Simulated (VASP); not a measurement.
Crystal: Si.

```
Si
1.0
     0.00000    2.72185    2.72185
     2.72185    0.00000    2.72185
     2.72185    2.72185    0.00000
Si
2
Direct
  0.53825 0.46308 0.53928
  0.74192 0.72287 0.79988
```

- Program: VASP 6.6.1
- Task: relaxation of the atoms
- Functional: BLYP
- Dispersion: D4
- Potentials or basis: VASP PAW PBE potentials, release 64 (Si)
- Cutoff: 520 eV
- k mesh: 6 × 6 × 6
- Occupations: gaussian, width 0.01 eV
- Spin: no spin polarisation

At the start: pressure -0.1 GPa; volume 20.16 Å³/atom.

Q: How do energy, volume and symmetry change on relaxing?

A: Over 7 steps the energy falls by 65.5 meV/atom at a fixed cell; space group R-3m (No. 166, to 0.1 Å) before, Fd-3m (No. 227, to 0.1 Å).

Step by step:
```
step  energy change (eV)  largest force (eV/Å)  pressure (GPa)
   1              0.0000                1.5836           -0.06
   2             -0.1284                0.2661           -0.79
   3             -0.1285                0.2621           -0.79
   4             -0.1307                0.0979           -0.80
   5             -0.1309                0.0482           -0.80
   6             -0.1310                0.0111           -0.80
   7             -0.1310                0.0002           -0.80
```

Final structure:
```
Si
1.0
     0.00000    2.72185    2.72185
     2.72185    0.00000    2.72185
     2.72185    2.72185    0.00000
Si
2
Cartesian
  2.7560 2.8843 2.6757
  4.1169 4.2452 4.0367
```

Caveat: the PAW data sets were made with another functional, which shifts forces and pressure a little.

Cost: the BLYP+D4 relaxation behind this (2 atoms in its input) took 97 s of wall time on one MPI rank of Intel Xeon Platinum 8488C (Sapphire Rapids). Command: `mpirun -np 1 vasp_std > vasp.out`. The host was shared with other jobs, which can slow a run.
